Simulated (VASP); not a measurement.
# Ir (P6_3/mmc) in VASP: single point with PBEsol

Aim: the single point of Ir with PBEsol.

Program: VASP 6.6.1. These are calculated values, not measurements. Logs are shortened: lines on timing, memory, paths and dates and some standing lists are left out, and cuts for length are marked.

### Step 1. The cell of the first run

It takes space group P6_3/mmc (No. 194, hexagonal). Conventional cell: a = 2.711 Å, b = 2.711 Å, c = 8.847 Å, α = 90.00°, β = 90.00°, γ = 120.00°. Within 3.6 Å of Ir (site symmetry -3m) lie 12 Ir at 2.71 Å. Ir (site symmetry -6m2) has 12 Ir at 2.71 Å within 3.6 Å.

This isn't the form of Ir at room conditions, which is fcc.

### Step 2. Single point, PBEsol

INCAR reads:

```
PREC = Accurate ; ENCUT = 560
EDIFF = 1E-6 ; ISMEAR = 0
SIGMA = 0.1 ; LREAL = False
LASPH = True ; NELM = 120
ALGO = Normal ; ISIF = 2
LWAVE = False ; LCHARG = False
GGA = PS ; NBANDS = 42
GGA_COMPAT = False
```

KPOINTS reads:

```
regular mesh
0
Gamma
  18 18 6
```

POSCAR reads:

```
Ir
1.0
    2.7107274436      0.0000000000      0.0000000000
   -1.3553637218      2.3475588288      0.0000000000
    0.0000000000      0.0000000000      8.8474031607
Ir
4
Direct
    0.0000000000      0.0000000000      0.0000000000
    0.3333333333      0.6666666667      0.2500000000
    0.0000000000      0.0000000000      0.5000000000
    0.6666666667      0.3333333333      0.7500000000
```

Potentials or basis: VASP PAW PBE potentials, release 64 (Ir_sv_GW).

Started as:

```sh
> cat potpaw_PBE.64/Ir_sv_GW/POTCAR > POTCAR
> mpirun -np 1 vasp_std > vasp.out
```

OUTCAR:

```text
PREC = Accurate
   ENCUT = 560
   EDIFF = 1E-6
   ISMEAR = 0
   LREAL = False
   LASPH = True
   NELM = 120
   ISIF = 2
   GGA = PS

 ion  position               nearest neighbor table
   1  0.000  0.000  0.000-   2 2.71   4 2.71   2 2.71   4 2.71   4 2.71   2 2.71
   2  0.333  0.667  0.250-   1 2.71   3 2.71   1 2.71   3 2.71   1 2.71   3 2.71
   3  0.000  0.000  0.500-   2 2.71   4 2.71   2 2.71   4 2.71   4 2.71   2 2.71
   4  0.667  0.333  0.750-   1 2.71   3 2.71   1 2.71   3 2.71   1 2.71   3 2.71

  LATTYP: Found a hexagonal cell.
 ALAT       =     2.7107274436
 C/A-ratio  =     3.2638483008

  Lattice vectors:

 A1 = (   2.7107274436,   0.0000000000,   0.0000000000)
 A2 = (  -1.3553637218,   2.3475588288,   0.0000000000)
 A3 = (   0.0000000000,   0.0000000000,   8.8474031607)

Analysis of symmetry for initial positions (statically):
=====================================================================
 Subroutine PRICEL returns:
 Original cell was already a primitive cell.

 Routine SETGRP: Setting up the symmetry group for a
 hexagonal supercell.

 Subroutine GETGRP returns: Found 24 space group operations
 (whereof 12 operations were pure point group operations)
 out of a pool of 24 trial point group operations.

The static configuration has the point symmetry D_3d.
 The point group associated with its full space group is D_6h.

Analysis of symmetry for dynamics (positions and initial velocities):
=====================================================================
 Subroutine PRICEL returns:
 Original cell was already a primitive cell.

 Routine SETGRP: Setting up the symmetry group for a
 hexagonal supercell.

 Subroutine GETGRP returns: Found 24 space group operations
 (whereof 12 operations were pure point group operations)
 out of a pool of 24 trial point group operations.

The dynamic configuration has the point symmetry D_3d.
 The point group associated with its full space group is D_6h.

 Subroutine INISYM returns: Found 24 space group operations
 (whereof 12 operations are pure point group operations),
 and found     1 'primitive' translations

----------------------------------------------------------------------------------------

                                     Primitive cell

  volume of cell :      56.3013

  direct lattice vectors                    reciprocal lattice vectors
     2.710727444  0.000000000  0.000000000     0.368904665  0.212987208  0.000000000
    -1.355363722  2.347558829  0.000000000     0.000000000  0.425974416  0.000000000
     0.000000000  0.000000000  8.847403161     0.000000000  0.000000000  0.113027516

  length of vectors
     2.710727444  2.710727444  8.847403161     0.425974416  0.425974416  0.113027516

  position of ions in fractional coordinates (direct lattice)
     0.000000000  0.000000000  0.000000000
     0.333333333  0.666666667  0.250000000
     0.000000000  0.000000000  0.500000000
     0.666666667  0.333333333  0.750000000

  ion indices of the primitive-cell ions
   primitive index   ion index
                 1           1
                 2           2
                 3           3
                 4           4

----------------------------------------------------------------------------------------

 KPOINTS: regular mesh

Automatic generation of k-mesh.
 Grid dimensions read from file:
 generate k-points for:   18   18    6

 Generating k-lattice:

  Cartesian coordinates                     Fractional coordinates (reciprocal lattice)
     0.020494704  0.011832623  0.000000000     0.055555556  0.000000000  0.000000000
     0.000000000  0.023665245  0.000000000     0.000000000  0.055555556  0.000000000
     0.000000000  0.000000000  0.018837919     0.000000000  0.000000000  0.166666667

  Length of vectors
     0.023665245  0.023665245  0.018837919

  Shift w.r.t. Gamma in fractional coordinates (k-lattice)
     0.000000000  0.000000000  0.000000000

 Subroutine IBZKPT returns following result:
 ===========================================

 Found    148 irreducible k-points:

 Following reciprocal coordinates:
            Coordinates               Weight
  0.000000  0.000000  0.000000      1.000000
  0.055556  0.000000  0.000000      6.000000
  0.111111  0.000000  0.000000      6.000000
  0.166667  0.000000  0.000000      6.000000
  0.222222  0.000000  0.000000      6.000000
  0.277778  0.000000  0.000000      6.000000
[... 16 lines left out ...]
  0.333333  0.111111  0.000000     12.000000
  0.388889  0.111111  0.000000     12.000000
 [... further k-points ...]
   k-points           NKPTS =    148   k-points in BZ     NKDIM =    148   number of bands    NBANDS=     42
   number of dos      NEDOS =    301   number of ions     NIONS =      4
   total plane-waves  NPLWV =  40320
   dimension x,y,z NGX =    24 NGY =   24 NGZ =   70
   dimension x,y,z NGXF=    48 NGYF=   48 NGZF=  140
   ions per type =               4
   NGX,Y,Z   is equivalent  to a cutoff of  14.72, 14.72, 13.15 a.u.
   NGXF,Y,Z  is equivalent  to a cutoff of  29.44, 29.44, 26.31 a.u.
 SYSTEM =  unknown system
   PREC   = accura    normal or accurate (medium, high low for compatibility)
   ISTART =      0    job   : 0-new  1-cont  2-samecut
   ICHARG =      2    charge: 1-file 2-atom 10-const
   ISPIN  =      1    spin polarized calculation?
   LNONCOLLINEAR =      F non collinear calculations
   LSORBIT =      F    spin-orbit coupling
   LASPH  =      T    aspherical Exc in radial PAW
   ENCUT  =  560.0 eV  41.16 Ry    6.42 a.u.   5.23  5.23 17.07*2*pi/ulx,y,z
   NELM   =    120;   NELMIN=  2; NELMDL= -5     # of ELM steps
   EDIFF  = 0.1E-05   stopping-criterion for ELM
   LREAL  =      F    real-space projection
   EDIFFG = 0.1E-04   stopping-criterion for IOM
   NSW    =      0    number of steps for IOM
   IBRION =     -1    ionic relax: 0-MD 1-quasi-New 2-CG
   NFREE  =      0    steps in history (QN), initial steepest desc. (CG)
   ISIF   =      2    stress and relaxation
   ISYM   =      2    0-nonsym 1-usesym 2-fastsym
   POTIM  = 0.5000    time-step for ionic-motion
   TEBEG  =    0.0;   TEEND  =   0.0 temperature during run
   PSTRESS=    0.0 pullay stress
   NELECT =      68.0000    total number of electrons
   NUPDOWN=      -1.0000    fix difference up-down
   EMIN   =  10.00;   EMAX   =-10.00  energy-range for DOS
   EFERMI =   0.00;   METHOD = LEGACY
   ISMEAR =     0;   SIGMA  =   0.10  broadening in eV -4-tet -1-fermi 0-gaus
   EFERMI_NEDOS =   21; number of points for ismear=-14 and -15
   IALGO  =     38    algorithm
   IMIX   =      4    mixing-type and parameters
     AMIX     =   0.40;   BMIX     =  1.00
     AMIX_MAG =   1.60;   BMIX_MAG =  1.00
  volume/ion in A,a.u.               =      14.08        94.98
  Fermi-wavevector in a.u.,A,eV,Ry     =   1.743432  3.294609 41.355672  3.039556
  Thomas-Fermi vector in A             =   2.815506
   LORBIT       =      0    0 simple, 1 ext, 2 COOP (PROOUT), +10 PAW based schemes
   GGA     = PS    functional components
   LHFCALC =     F    Hartree Fock is set to
   AEXX    =    0.0000 exact exchange contribution
   IVDW    =     0    specifies the selected vdW correction
   LEPSILON=     F    determine dielectric tensor
   LRPA    =     F    only Hartree local field effects (RPA)
 non-spin polarized calculation
 Gauss-broadening in eV      SIGMA  =   0.10
  energy-cutoff  :      560.00
  volume of cell :       56.30
 maximum number of plane-waves:      1714
 NGX is ok and might be reduce to    24
   NGX = 11   NGY = 11   NGZ = 35

 number of electron      68.0000000 magnetization

 Free energy of the ion-electron system (eV)
  ---------------------------------------------------
  ext. energy  EPLUGINS =         0.00000000
  ---------------------------------------------------
  free energy    TOTEN  =       -41.46481703 eV

  energy without entropy =      -41.44604223  energy(sigma->0) =      -41.45542963

 E-fermi :  12.8625     XC(G=0): -14.7388

 val. band max:       12.8584886635   @ k =   0.1667   0.0556   0.0000
 cond. band min:      12.8680179162   @ k =   0.1111   0.0000   0.3333
 fundamental gap:      0.0095292527
 Fermi energy:        12.8624877128

 k-point     1 :       0.0000    0.0000    0.0000
  band No.  band energies     occupation
      1     -80.2031      2.00000
      2     -80.1804      2.00000
      3     -80.1543      2.00000
      4     -80.1319      2.00000
      5     -37.3856      2.00000
      6     -36.9925      2.00000
[... 34 lines left out ...]
     41      20.0460      0.00000
     42      25.3362      0.00000

 k-point     2 :       0.0556    0.0000    0.0000
  band No.  band energies     occupation
      1     -80.2015      2.00000
      2     -80.1790      2.00000
      3     -80.1532      2.00000
      4     -80.1306      2.00000
      5     -37.3777      2.00000
      6     -36.9943      2.00000
[... 34 lines left out ...]
     41      20.0042      0.00000
     42      25.5431      0.00000

 k-point     3 :       0.1111    0.0000    0.0000
  band No.  band energies     occupation
      1     -80.1965      2.00000
      2     -80.1753      2.00000
      3     -80.1495      2.00000
      4     -80.1282      2.00000
      5     -37.3550      2.00000
      6     -37.0034      2.00000
[... 34 lines left out ...]
     41      19.8822      0.00000
     42      26.0857      0.00000

 k-point     4 :       0.1667    0.0000    0.0000
  band No.  band energies     occupation
      1     -80.1887      2.00000
      2     -80.1697      2.00000
      3     -80.1438      2.00000
      4     -80.1245      2.00000
      5     -37.3190      2.00000
      6     -37.0290      2.00000
[... 844 lines left out ...]
     41      21.0630      0.00000
     42      22.5528      0.00000

 k-point    23 :       0.3333    0.1111    0.0000
  band No.  band energies     occupation
      1     -80.1464      2.00000
      2     -80.1400      2.00000
      3     -80.1142      2.00000
      4     -80.1078      2.00000
      5     -37.3017      2.00000
      6     -37.2646      2.00000
[... 34 lines left out ...]
     41      20.5964      0.00000
     42      21.4657      0.00000

 k-point    24 :       0.3889    0.1111    0.0000
  band No.  band energies     occupation
      1     -80.1404      2.00000
      2     -80.1362      2.00000
      3     -80.1102      2.00000
      4     -80.1067      2.00000
      5     -37.3442      2.00000
      6     -37.3015      2.00000
[... 34 lines left out ...]
     41      20.7811      0.00000
     42      20.9039      0.00000

 [... further k-points ...]

------------------------ aborting loop because EDIFF is reached ----------------------------------------

  FORCE on cell =-STRESS in cart. coord.  units (eV):
  Direction    XX          YY          ZZ          XY          YZ          ZX
  --------------------------------------------------------------------------------------
  -------------------------------------------------------------------------------------
  Total       -0.6768166     -0.6768166     -0.6875939      0.0000000     -0.0000000     -0.0000000
  in kB      -19.2603166    -19.2603166    -19.5670087      0.0000000     -0.0000000     -0.0000000
  external PRESSURE =     -19.3625473 kB  Pullay stress =       0.0000000 kB

 VOLUME and BASIS-vectors are now :
 -----------------------------------------------------------------------------
  energy-cutoff  :      560.00
  volume of cell :       56.30
      direct lattice vectors                 reciprocal lattice vectors
     2.710727444  0.000000000  0.000000000     0.368904665  0.212987208  0.000000000
    -1.355363722  2.347558829  0.000000000     0.000000000  0.425974416  0.000000000
     0.000000000  0.000000000  8.847403161     0.000000000  0.000000000  0.113027516

 POSITION                                       TOTAL-FORCE (eV/Angst)
 -----------------------------------------------------------------------------------
      0.00000      0.00000      0.00000         0.000000      0.000000      0.000000
     -0.00000      1.56504      2.21185         0.000000     -0.000000      0.000000
      0.00000      0.00000      4.42370         0.000000      0.000000      0.000000
      1.35536      0.78252      6.63555        -0.000000      0.000000      0.000000
 -----------------------------------------------------------------------------------
    total drift:                               -0.000000      0.000000     -0.000000

  FREE ENERGIE OF THE ION-ELECTRON SYSTEM (eV)
  ---------------------------------------------------
  free  energy   TOTEN  =       -41.4648170283 eV

  energy  without entropy=      -41.4460422269  energy(sigma->0) =      -41.45542963
```

It took 4.1 min on 1 thread of Intel Xeon 6975P-C (Granite Rapids), shared host; peak memory 0.38 GiB.

Results:

```yaml
Free_energy: -41.4648 eV
Pressure: -1.9 GPa
Band_gap_on_the_k_mesh: zero (bands 34 and 35 overlap by 2.59 eV)
```

Caveat: the PAW data sets were made with another functional, which shifts forces and pressure a little; spin-orbit coupling is left out, which moves the levels of the heavy elements.
